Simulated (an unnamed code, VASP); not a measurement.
PbS: VASP beside the unnamed code

```xyz
2
Lattice="4.1435 0.0000 0.0000 -2.0718 3.5884 0.0000 0.0000 0.0000 3.8380" Properties=species:S:1:pos:R:3 pbc="T T T"
Pb    0.0000    0.0000    0.0000
S     2.0718    1.1961    1.9190
```

Alike in both runs: task single point; functional PBE0; k mesh 4 × 4 × 4; occupations fermi-dirac, width 0.05 eV; no spin polarisation.

|  | VASP | unnamed code |
| --- | --- | --- |
| version | VASP 6.6.1 | unnamed code |
| potentials or method | VASP PAW PBE potentials, release 64 (Pb_d, S) | unnamed-code PAW |
| plane-wave cutoff (eV) | 520 | 420 |
| valence electrons in the cell | 20 | 20 |

|  | VASP | unnamed code | unnamed code less VASP |
| --- | --- | --- | --- |
| gap on the k mesh at the Fermi level (eV) | 1.51 | 1.45 | -0.053 |
| least direct gap on the mesh (eV) | 2.07 | 2.00 | -0.064 |
| pressure (GPa) | -3.2 | -3.0 | +0.20 |
| traceless stress, the component that is largest in VASP (GPa) | -0.32 | -0.31 | +0.004 |

The k mesh is coarse, so the values compare programs but aren't converged. Spin-orbit coupling is off throughout.

How long it took:

- unnamed code: 62 s of wall time on 2 threads of an Intel Xeon at 2.5 GHz (Skylake/Cascade Lake), started by `dft run input.yaml --threads 2 --pin off --max-ram 5632MiB --backend cpu --events-out ev --progress --plain --runs-dir out`.

Each run was timed once on a host shared with other jobs, which can slow it. A time includes anything else that the run computed. The unnamed code was a development build.
